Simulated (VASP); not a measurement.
Set up this calculation in VASP 6.6.1, as the native input.

| Property | Result |
| --- | --- |
| Task | relaxation of cell and atoms |
| Functional | PBE |
| Potentials or basis | VASP PAW PBE potentials, release 64 (Co, Si) |
| Cutoff | 600 eV |
| k mesh | 16 × 16 × 16 |
| Occupations | fermi-dirac, width 0.08 eV |
| Spin | no spin polarisation |
| Target pressure | 68 GPa |
| Dipole correction | no |
| Further INCAR settings | ALGO = Normal; EDIFF = 1e-06; IBRION = 2; EDIFFG = -0.005; NSW = 32; ISIF = 3 |

The structure of CoSi (rocksalt type) lies in POSCAR:

```
CoSi
1.0
    0.0000000000      2.1471279612      2.1471279612
    2.1471279612      0.0000000000      2.1471279612
    2.1471279612      2.1471279612      0.0000000000
Co Si
1 1
Direct
    0.0000000000      0.0000000000      0.0000000000
    0.5000000000      0.5000000000      0.5000000000
```

One way to write it, as run:

INCAR

```
SYSTEM = CoSi
  PREC = Accurate
  ENCUT = 600
  EDIFF = 1E-6
  ISMEAR = -1
  SIGMA = 0.08
  LREAL = .False.
  LASPH = .True.
  NELM = 80
  ALGO = Normal
  ISIF = 3
  LWAVE = .False.
  LCHARG = .False.
  GGA = PE
  IBRION = 2
  NSW = 32
  EDIFFG = -0.005
  PSTRESS = 680.0
```

KPOINTS

```
regular mesh
0
Gamma
  16 16 16
  0 0 0
```

Potentials or basis: VASP PAW PBE potentials, release 64 (Co, Si).

The run is started by

```sh
$ cat potpaw_PBE.64/Co/POTCAR potpaw_PBE.64/Si/POTCAR > POTCAR
$ mpirun -np 1 vasp_std > vasp.out
```

It gave:

```json
{"Relaxed volume": "9.91 Å³/atom", "Relaxed cell": "a = 3.037 Å, b = 3.037 Å, c = 3.037 Å, α = 60.00°, β = 60.00°, γ = 60.00°", "Space group after relaxing (to 0.1 Å)": "Fm-3m (No. 225)", "Energy change on relaxing (the run minimises the enthalpy)": "-3.7 meV/atom", "Ionic steps": "3", "Pressure after relaxing": "68.0 GPa", "Band gap on the k mesh": "zero (an odd number of electrons rules out a gap without spin polarisation)"}
```

Caveat: the cell is relaxed towards a set pressure, so the run minimises the enthalpy, not the energy; the run has no spin polarisation.

It took 62 s on 1 thread of Intel(R) Xeon(R) Platinum 8175M CPU @ 2.50GHz (Skylake/Cascade Lake), on a shared host, peak memory 0.17 GiB.
